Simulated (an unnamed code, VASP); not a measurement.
## One calculation of Te2Mo, two programs

INCAR

```
ALGO = Normal
DIPOL = 0.5 0.5 0.416
EDIFF = 1E-6
ENCUT = 520
GGA = PE
IDIPOL = 3
ISIF = 2
ISMEAR = 0
IVDW = 12
LASPH = True
LCHARG = False
LDIPOL = True
LREAL = False
LWAVE = False
NBANDS = 35
NELM = 100
PREC = Accurate
SIGMA = 0.05
```

Contents of KPOINTS:

```
k-points
0
Gamma
  9 9 1
```

POSCAR

```
Te2Mo
1.0
    3.5038818256      0.0000000000      0.0000000000
   -1.7519409128      3.0344506729      0.0000000000
    0.0000000000      0.0000000000     24.7677191314
Te Mo
4 2
Direct
    0.3333333333      0.6666666667      0.1816881069
    0.3333333333      0.6666666667      0.3284056769
    0.5000000000      0.6666666667      0.5032300108
    0.5000000000      0.6666666667      0.6499475808
    0.6666666667      0.3333333333      0.2550468919
    0.1666666667      1.0000000000      0.5765887958
```

Input for the unnamed code:

```yaml
crystal:
  lattice:
    - [3.5038818256, 0.0, 0.0]
    - [-1.7519409128, 3.0344506729, 0.0]
    - [0.0, 0.0, 24.7677191314]
  atoms:
    - { symbol: Te, position: [0.3333333333, 0.6666666667, 0.1816881069] }
    - { symbol: Mo, position: [0.6666666667, 0.3333333333, 0.2550468919] }
    - { symbol: Te, position: [0.3333333333, 0.6666666667, 0.3284056769] }
    - { symbol: Te, position: [0.5, 0.6666666667, 0.5032300108] }
    - { symbol: Mo, position: [0.1666666667, 1.0, 0.5765887958] }
    - { symbol: Te, position: [0.5, 0.6666666667, 0.6499475808] }
basis:
  ecutwfc: 420
kpoints:
  mp_grid: { grid: [9, 9, 1] }
hamiltonian:
  xc: pbe
  pseudopotentials: { kind: paw, paw: { folder: soft_1 } }
  dispersion: d3bj
scf:
  occupations: { method: gaussian, width: 0.05 }
output:
  forces: true
  eigenvalues: true
efield:
  axis: 3
  dipole_correction: true
  ramp_width: 0.04
```

Alike in both runs: task single point; functional PBE; dispersion D3(BJ); k mesh 9 × 9 × 1; occupations gaussian, width 0.05 eV; no spin polarisation.

|  | VASP | unnamed code |
| --- | --- | --- |
| version | VASP 6.6.1 | unnamed code |
| potentials or method | VASP PAW PBE potentials, release 64 (Te, Mo_sv) | scalar-relativistic, plane waves, PAW |
| plane-wave cutoff (eV) | 520 | 420 |
| valence electrons in the cell | 52 | 92 |

```tsv
	VASP	unnamed code	unnamed code less VASP
gap on the k mesh at the Fermi level (eV)	1.18	1.18	+0.001
least direct gap on the mesh (eV)	1.18	1.18	+0.001
rms of the force components (eV/Å)	0.032	0.027	-0.0042
```

VASP's potentials hold 52 valence electrons a cell and the unnamed code's 92, so a difference there can come from the potentials and not from the codes.

Neither program's run includes spin-orbit coupling.

Run times:

|  | unnamed code | VASP |
| --- | --- | --- |
| wall time | 72 s | not given |
| run on | 2 threads | 1 core |
| processor | Arm Neoverse N1 | Intel Xeon Platinum 8488C (Sapphire Rapids) |
| launch command | `dft run input.yaml --threads 2 --pin off --max-ram 6144MiB --backend cpu --events-out ev --progress --plain --runs-dir out` | `mpirun -np 1 vasp_std > vasp.out` |

Each time is that of a single run on a host shared with other jobs, which can slow it. A time includes anything else that the run computed. The unnamed code was a development build.
